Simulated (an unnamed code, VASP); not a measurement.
## Two plane-wave programs on Te2Mo

```
Te Mo
1.0
     3.45890    0.00000    0.00000
    -1.72945    2.99549    0.00000
     0.00000    0.00000   13.86791
Te Mo
4 2
Direct
  0.33333 0.66667 0.62115
  0.66667 0.33333 0.12115
  0.33333 0.66667 0.87885
  0.66667 0.33333 0.37885
  0.33333 0.66667 0.25000
  0.66667 0.33333 0.75000
```

Change from the starting cell: volume scaled by 0.970, atoms relaxed by PAW.

Alike in both runs: task relaxation of the atoms; functional PBEsol; k mesh 6 × 6 × 2; no spin polarisation.

|  | VASP | unnamed code |
| --- | --- | --- |
| version | VASP 6.6.1 | unnamed code |
| potentials or method | VASP PAW PBE potentials, release 64 (Te, Mo_sv) | PAW with the unnamed code's default frozen-core files, scalar-relativistic |
| plane-wave cutoff (eV) | 520 | 420 |
| occupations | gaussian, width 0.01 eV | fixed |
| valence electrons in the cell | 52 | 92 |

|  | VASP | unnamed code | unnamed code less VASP |
| --- | --- | --- | --- |
| gap on the k mesh at the Fermi level, each at its own relaxed structure (eV) | 0.80 | 0.80 | 0.000 |

VASP's potentials were made for PBE, not for PBEsol. VASP's potentials hold 52 valence electrons a cell and the unnamed code's 92, so a difference there can come from the potentials and not from the codes. The unnamed code's warnings: stress scf threshold loose.

Spin-orbit coupling is off throughout.

Time and hardware:

- unnamed code: 12 s of wall time on 2 threads of an Arm Neoverse V1, started by `dft run input.yaml --threads 2 --pin off --max-ram 6144MiB --backend cpu --events-out ev --progress --plain --runs-dir out`.

Each run was timed once on a host shared with other jobs, which can slow it. The unnamed code's time covers its whole relaxation, of 5 steps. The unnamed code was a development build.
